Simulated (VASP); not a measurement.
# Ag2HCl2 in VASP: single point with PBE+D3(BJ)

Aim: the single point of Ag2HCl2 with PBE+D3(BJ).

All numbers are computed with VASP 6.6.1; they aren't measurements. Logs are shortened: lines on timing, memory, paths and dates and some standing lists are left out, and cuts for length are marked.

### Step 1. The cell of the first run

The cell holds a slab with vacuum, 5 atoms: a = 3.897 Å, b = 3.897 Å, c = 20.148 Å, α = 90.00°, β = 90.00°, γ = 90.00°.

### Step 2. Single point, PBE+D3(BJ), collinear spin

The input, INCAR:

```
SYSTEM = Ag2HCl2
PREC = Accurate
ENCUT = 520
EDIFF = 1E-6
ISMEAR = 0
SIGMA = 0.05
LREAL = .False.
LASPH = .True.
NELM = 150
ALGO = Normal
ISIF = 2
LWAVE = .False.
LCHARG = .True.
ISPIN = 2
MAGMOM = 0 0 0 0 1
LORBIT = 11
LMAXMIX = 4
LDIPOL = .True.
IDIPOL = 3
DIPOL = 0.5 0.5 0.307
GGA = PE
IVDW = 12
LELF = .True.
LVHAR = .True.
LVACPOTAV = .True.
NBANDS = 30
```

The input, KPOINTS:

```
regular mesh
0
Gamma
  7 7 1
  0 0 0
```

The input, POSCAR:

```
Ag2HCl2
1.0
    3.8966246593      0.0000000000      0.0000000000
    0.0000000000      3.8966246593      0.0000000000
    0.0000000000      0.0000000000     20.1478735173
Ag Cl H
2 2 1
Direct
    0.0000000000      0.0000000000      0.1985321179
    0.5000000000      0.5000000000      0.3337564577
    0.5000000000      0.5000000000      0.1985321179
    0.0000000000      0.0000000000      0.3398807081
    0.2500000000      0.3750000000      0.4639632817
```

Potentials or basis: VASP PAW PBE potentials, release 64 (Ag, Cl, H).

Run with:

```bash
> cat potpaw_PBE.64/Ag/POTCAR potpaw_PBE.64/Cl/POTCAR potpaw_PBE.64/H/POTCAR > POTCAR
> mpirun -np 1 vasp_std > vasp.out
```

OUTCAR:

```text
SYSTEM = Ag2HCl2
   PREC = Accurate
   ENCUT = 520
   EDIFF = 1E-6
   ISMEAR = 0
   LREAL = .False.
   LASPH = .True.
   NELM = 150
   ISIF = 2
   ISPIN = 2
   LORBIT = 11
   GGA = PE
   IVDW = 12
 IVDW          = 12

 ion  position               nearest neighbor table
   1  0.000  0.000  0.199-   3 2.76   3 2.76   3 2.76   3 2.76   4 2.85
   2  0.500  0.500  0.334-   3 2.72   4 2.76   4 2.76   4 2.76   4 2.76
   3  0.500  0.500  0.199-   2 2.72   1 2.76   1 2.76   1 2.76   1 2.76
   4  0.000  0.000  0.340-   2 2.76   2 2.76   2 2.76   2 2.76   1 2.85
   5  0.250  0.375  0.464-

  LATTYP: Found a simple tetragonal cell.
 ALAT       =     3.8966246593
 C/A-ratio  =     5.1705964210

  Lattice vectors:

 A1 = (   3.8966246593,   0.0000000000,   0.0000000000)
 A2 = (   0.0000000000,   3.8966246593,   0.0000000000)
 A3 = (   0.0000000000,   0.0000000000,  20.1478735173)

Analysis of symmetry for initial positions (statically):
=====================================================================
 Subroutine PRICEL returns:
 Original cell was already a primitive cell.

 Routine SETGRP: Setting up the symmetry group for a
 simple tetragonal supercell.

 Subroutine GETGRP returns: Found  1 space group operations
 (whereof  1 operations were pure point group operations)
 out of a pool of 16 trial point group operations.

The static configuration has the point symmetry C_1 .

Analysis of symmetry for dynamics (positions and initial velocities):
=====================================================================
 Subroutine PRICEL returns:
 Original cell was already a primitive cell.

 Routine SETGRP: Setting up the symmetry group for a
 simple tetragonal supercell.

 Subroutine GETGRP returns: Found  1 space group operations
 (whereof  1 operations were pure point group operations)
 out of a pool of 16 trial point group operations.

The dynamic configuration has the point symmetry C_1 .

Analysis of structural, dynamic, and magnetic symmetry:
=====================================================================
 Subroutine PRICEL returns:
 Original cell was already a primitive cell.

 Routine SETGRP: Setting up the symmetry group for a
 simple tetragonal supercell.

 Subroutine GETGRP returns: Found  1 space group operations
 (whereof  1 operations were pure point group operations)
 out of a pool of 16 trial point group operations.

The overall configuration has the point symmetry C_1 .

[... 137 lines left out ...]
  volume of cell :      305.92
 maximum number of plane-waves:      8267
 NGX is ok and might be reduce to    30

 dipolmoment           0.000000      0.000000     -0.000007 electrons x Angstroem

 number of electron      37.0000009 magnetization       1.0000000

 dipolmoment           0.000000      0.000000      0.035320 electrons x Angstroem

 Free energy of the ion-electron system (eV)
  ---------------------------------------------------
  ext. energy  EPLUGINS =         0.00000000
  ---------------------------------------------------
  free energy    TOTEN  =       -11.75761022 eV

  energy without entropy =      -11.75761022  energy(sigma->0) =      -11.75761022

 E-fermi :  -2.4578     XC(G=0):  -3.6069

 val. band max:       -2.7064573931   @ k =   0.4286   0.0000   0.0000
 cond. band min:      -1.8316732743   @ k =   0.0000   0.0000   0.0000
 fundamental gap:      0.8747841188
 Fermi energy:        -2.4578127340

 spin component 1

 k-point     1 :       0.0000    0.0000    0.0000
  band No.  band energies     occupation
      1     -17.7142      1.00000
      2     -17.3503      1.00000
      3      -6.6604      1.00000
      4      -6.2198      1.00000
      5      -5.7035      1.00000
      6      -5.7026      1.00000
[... 781 lines left out ...]
     29       5.9308      0.00000
     30       6.3242      0.00000

 [... further k-points ...]

 spin component 2

 k-point     1 :       0.0000    0.0000    0.0000
  band No.  band energies     occupation
      1     -17.7094      1.00000
      2     -17.3157      1.00000
      3      -6.6379      1.00000
      4      -5.9778      1.00000
      5      -5.6972      1.00000
      6      -5.6967      1.00000
[... 781 lines left out ...]
     29       6.3273      0.00000
     30       6.5970      0.00000

 [... further k-points ...]

------------------------ aborting loop because EDIFF is reached ----------------------------------------

 Edisp (eV)   -0.91684

 E8    (eV) :    -0.3793

  FORCE on cell =-STRESS in cart. coord.  units (eV):
  Direction    XX          YY          ZZ          XY          YZ          ZX
  --------------------------------------------------------------------------------------
  -------------------------------------------------------------------------------------
  Total      -1.80351    -1.74098    -0.41607    -0.00020     0.09866     0.15609
  in kB      -9.44547    -9.11798    -2.17909    -0.00102     0.51671     0.81746
  external pressure =       -6.91 kB  Pullay stress =        0.00 kB

 VOLUME and BASIS-vectors are now :
 -----------------------------------------------------------------------------
  energy-cutoff  :      520.00
  volume of cell :      305.92
      direct lattice vectors                 reciprocal lattice vectors
     3.896624659  0.000000000  0.000000000     0.256632365  0.000000000  0.000000000
     0.000000000  3.896624659  0.000000000     0.000000000  0.256632365  0.000000000
     0.000000000  0.000000000 20.147873517     0.000000000  0.000000000  0.049633029

 POSITION                                       TOTAL-FORCE (eV/Angst)
 -----------------------------------------------------------------------------------
      0.00000      0.00000      4.00000        -0.000898     -0.000753      0.264208
      1.94831      1.94831      6.72448        -0.026939     -0.012802      0.150795
      1.94831      1.94831      4.00000         0.000887      0.000455     -0.255276
      0.00000      0.00000      6.84787        -0.034130     -0.025459     -0.033276
      0.97416      1.46123      9.34787         0.061080      0.038559     -0.126451
 -----------------------------------------------------------------------------------
    total drift:                                0.000030      0.000006      0.000080

  FREE ENERGIE OF THE ION-ELECTRON SYSTEM (eV)
  ---------------------------------------------------
  free  energy   TOTEN  =       -12.6744523819 eV

  energy  without entropy=      -12.6744523819  energy(sigma->0) =      -12.67445238

 vacuum level on the upper side and lower side of the slab         2.842         2.421

 total charge

# of ion       s       p       d       tot
------------------------------------------
    1        0.192   0.121   9.369   9.682
    2        0.197   0.132   9.361   9.690
    3        1.600   3.473   0.000   5.073
    4        1.601   3.470   0.000   5.072
    5        0.377   0.000   0.000   0.378
--------------------------------------------------
tot          3.968   7.197  18.730  29.895

 magnetization (x)

# of ion       s       p       d       tot
------------------------------------------
    1        0.000   0.000   0.001   0.001
    2       -0.001   0.001   0.018   0.019
    3        0.000   0.001   0.000   0.001
    4        0.002   0.030   0.000   0.032
    5        0.368   0.000   0.000   0.369
--------------------------------------------------
tot          0.370   0.032   0.019   0.422
```

stdout:

```text
POSCAR found type information on POSCAR AgClH
 POSCAR found :  3 types and       5 ions
 scaLAPACK will be used
 LDA part: xc-table for (Slater+PW92), standard interpolation
 POSCAR, INCAR and KPOINTS ok, starting setup
 FFT: planning ... GRIDC
 FFT: planning ... GRID_SOFT
 FFT: planning ... GRID
 WAVECAR not read
 entering main loop
 -----------------------------------------------------------------------------
|                                                                             |
|           W    W    AA    RRRRR   N    N  II  N    N   GGGG   !!!           |
|           W    W   A  A   R    R  NN   N  II  NN   N  G    G  !!!           |
|           W    W  A    A  R    R  N N  N  II  N N  N  G       !!!           |
|           W WW W  AAAAAA  RRRRR   N  N N  II  N  N N  G  GGG   !            |
|           WW  WW  A    A  R   R   N   NN  II  N   NN  G    G                |
|           W    W  A    A  R    R  N    N  II  N    N   GGGG   !!!           |
|                                                                             |
|     Did not find any points to average over, which means that no vacuum     |
|     field-free region was found. Please increase the size of  your cell     |
|     in the dimension of the dipole correction to obtain accurate            |
|     workfunction values.                                                    |
|                                                                             |
 -----------------------------------------------------------------------------
```

Wall time 20 min (1 thread of Intel Xeon 8481C, shared host); peak memory 0.69 GiB.

Results:

```
Free energy                                           : -12.6745 eV
Largest force                                         : 0.264 eV/Å
Band gap on the k mesh                                : 0.87 eV (least direct gap 2.33 eV)
Net moment                                            : 1.00 μB per cell
Site moments                                          : Ag +0.00, +0.02; Cl +0.00, +0.03; H +0.37 μB
Valence electrons inside the program's atomic spheres : Ag 9.68, 9.69; Cl 5.07; H 0.38
Dispersion energy per atom                            : -0.183 eV
```

Forces in eV/Å, atoms in the order of the input:
```
Ag  -0.001 -0.001  0.264
Ag  -0.027 -0.013  0.151
Cl   0.001  0.000 -0.255
Cl  -0.034 -0.025 -0.033
H    0.061  0.039 -0.126
```

Levels at points of the mesh, in eV from the valence-band top:
Spin up:
```csv
k point,band 16,band 17,band 18,band 19,band 20,band 21,band 22,band 23
"(0.00, 0.00, 0.00)",-1.94,-1.93,-1.81,-1.45,1.31,2.46,4.75,5.23
```
Spin down:
```
           k point  band 16  band 17  band 18  band 19  band 20  band 21
(0.00, 0.00, 0.00)    -1.92    -1.92    -1.45     0.87     1.88     3.42
```
